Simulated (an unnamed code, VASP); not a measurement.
MgZr2N in VASP and in the unnamed code

```
Mg Zr N
1.0
     1.62668   -2.81749    0.00000
    -4.88004   -2.81749    0.00000
     0.00000    0.00000   -7.84736
Mg Zr N
2 4 2
Direct
  0.50000 0.50000 0.50000
  0.00000 0.00000 0.50000
  0.50000 0.83333 0.83975
  0.00000 0.33333 0.83975
  0.00000 0.66667 0.16025
  0.50000 0.16667 0.16025
  0.50000 0.50000 0.00000
  0.00000 0.00000 0.00000
```

Alike in both runs: task single point; functional PBE; k mesh 6 × 4 × 4; occupations gaussian, width 0.2 eV; no spin polarisation.

```csv
,VASP,unnamed code
version,VASP 6.6.1,unnamed code
potentials or method,"VASP PAW PBE potentials, release 64 (Mg, Zr_sv, N), cutoff 520 eV","scalar-relativistic, plane waves, PAW"
valence electrons in the cell,62,78
```

VASP gave:

- gap on the k mesh at the Fermi level (eV): none
- pressure (GPa): 0.1
- traceless stress, the component that is largest in VASP (GPa): -0.09
- rms of the force components (eV/Å): 0.002

Task: What did the unnamed code give for the same quantities?

Result: gap on the k mesh at the Fermi level (eV): none; pressure (GPa): 0.0; traceless stress, the component that is largest in VASP (GPa): -0.08; rms of the force components (eV/Å): 0.013.

Atom by atom the forces differ by 0.011 eV/Å (rms over components). A gap of «none» marks a metal or a gap that the smearing closes. VASP's potentials hold 62 valence electrons a cell and the unnamed code's 78, so a difference there can come from the potentials and not from the codes.

Run times:

|  | VASP | unnamed code |
| --- | --- | --- |
| wall time | not given | 15 s |
| run on | 1 core | 1 thread |
| processor | Intel Xeon 8259CL | Arm Neoverse V1 |
| launch command | `mpirun -np 1 vasp_std > vasp.out` | `dft run input.yaml --threads 1 --pin off --max-ram 2560MiB --backend cpu --events-out ev --progress --plain --runs-dir out` |

Each time is that of a single run on a host shared with other jobs, which can slow it. A time includes anything else that the run computed. The unnamed code was a development build.
